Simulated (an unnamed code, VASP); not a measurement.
## One calculation of P, two programs

```xyz
8
Lattice="-4.1268 4.1268 2.4572 4.1268 -4.1268 2.4572 4.1268 4.1268 -2.4572" Properties=species:S:1:pos:R:3 pbc="T T T"
P     2.9087   -1.2181    1.1075
P     5.3449    1.2181    1.1075
P     1.2181    2.9087    1.1075
P    -1.2181    5.3449    1.1075
P     5.3449   -1.2181    1.3496
P     2.9087    1.2181    1.3496
P    -1.2181    2.9087    1.3496
P     1.2181    5.3449    1.3496
```

Alike in both runs: functional PBE; k mesh 10 × 10 × 10; occupations gaussian, width 0.1 eV; no spin polarisation.

The unnamed code relaxed the structure, and its values are those at the end. VASP's run is a single point on that final structure, the one shown.

|  | VASP | unnamed code |
| --- | --- | --- |
| version | VASP 6.6.1 | unnamed code |
| potentials or method | VASP PAW PBE potentials, release 64 (P) | scalar-relativistic, plane waves, PAW |
| plane-wave cutoff (eV) | 520 | 420 |
| valence electrons in the cell | 40 | 40 |

```tsv
	VASP	unnamed code	unnamed code less VASP
gap on the k mesh at the Fermi level (eV)	none	none	-
pressure (GPa)	-0.2	0.0	+0.18
rms of the force components (eV/Å)	0.025	0.001	-0.0233
```

A gap of «none» marks a metal or a gap that the smearing closes. With one functional, cell and mesh, what is left measures potentials, basis and numerics.

Run times:

|  | unnamed code | VASP |
| --- | --- | --- |
| wall time | 186 s | not given |
| run on | 1 thread | 1 core |
| processor | Arm Neoverse V1 | AMD EPYC 9R45 (Zen 5) |
| launch command | `dft run input.yaml --threads 1 --pin off --max-ram 2560MiB --backend cpu --events-out ev --progress --plain --runs-dir out` | `mpirun -np 1 vasp_std > vasp.out` |

Each run was timed once on a host shared with other jobs, which can slow it. The unnamed code's time covers its whole relaxation, of 7 steps. The unnamed code was a development build. These times show the scale of the cost.
